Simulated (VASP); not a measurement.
Write the native input for VASP 6.6.1 that does the following.

```yaml
Task: single point
Functional: PBE
Dispersion: D3(BJ)
Potentials_or_basis: VASP PAW PBE potentials, release 64 (Sn_d, O)
Cutoff: 520 eV
k_mesh: 7 × 7 × 1
Occupations: gaussian, width 0.05 eV
Spin: no spin polarisation
Dipole_correction: yes
Further_INCAR_settings: ALGO = Normal; EDIFF = 1e-06; NBANDS = 50; NELMDL = -8
```

The structure of SnO lies in POSCAR:

```
SnO
1.0
    3.8201713480      0.0000000000      0.0000000000
    0.0000000000      3.8201713480      0.0000000000
    0.0000000000      0.0000000000     22.2260704682
Sn O
4 4
Direct
    0.5000000000      0.0000000000      0.2024649389
    0.0000000000      0.5000000000      0.3087831132
    0.3750000000      0.8750000000      0.4887519478
   -0.1250000000      1.3750000000      0.5950701221
    0.0000000000      0.0000000000      0.2556240261
    0.5000000000      0.5000000000      0.2556240261
   -0.1250000000      0.8750000000      0.5419110350
    0.3750000000      1.3750000000      0.5419110350
```

This cell differs from its parent crystal: layers slid over each other.

One way to write it, as run:

INCAR

```
ALGO = Normal ; DIPOL = 0.5 0.5 0.399
EDIFF = 1E-6 ; ENCUT = 520
GGA = PE ; GGA_COMPAT = False
IDIPOL = 3 ; ISIF = 2
ISMEAR = 0 ; IVDW = 12
LASPH = True ; LCHARG = True
LDIPOL = True ; LELF = True
LREAL = False ; LVACPOTAV = True
LVHAR = True ; LWAVE = False
NBANDS = 50 ; NELM = 120
NELMDL = -8 ; PREC = Accurate
SIGMA = 0.05
```

KPOINTS

```
k-points
0
Gamma
  7 7 1
```

Potentials or basis: VASP PAW PBE potentials, release 64 (Sn_d, O).

The run is started by

```sh
$ cat potpaw_PBE.64/Sn_d/POTCAR potpaw_PBE.64/O/POTCAR > POTCAR
$ mpirun -np 1 vasp_std > vasp.out
```

Results of the run:

The largest force is 0.176 eV/Å and the band gap on the k mesh is 2.52 eV (least direct gap 2.54 eV). The dispersion energy per atom is -0.157 eV.

Caveat: the cell differs from its parent crystal (layers slid over each other); spin-orbit coupling is left out, which moves the levels of the heavy elements.

It took 7.3 min on 1 thread of Oxide Virtual Turin-like Processor, on a shared host, peak memory 0.41 GiB.
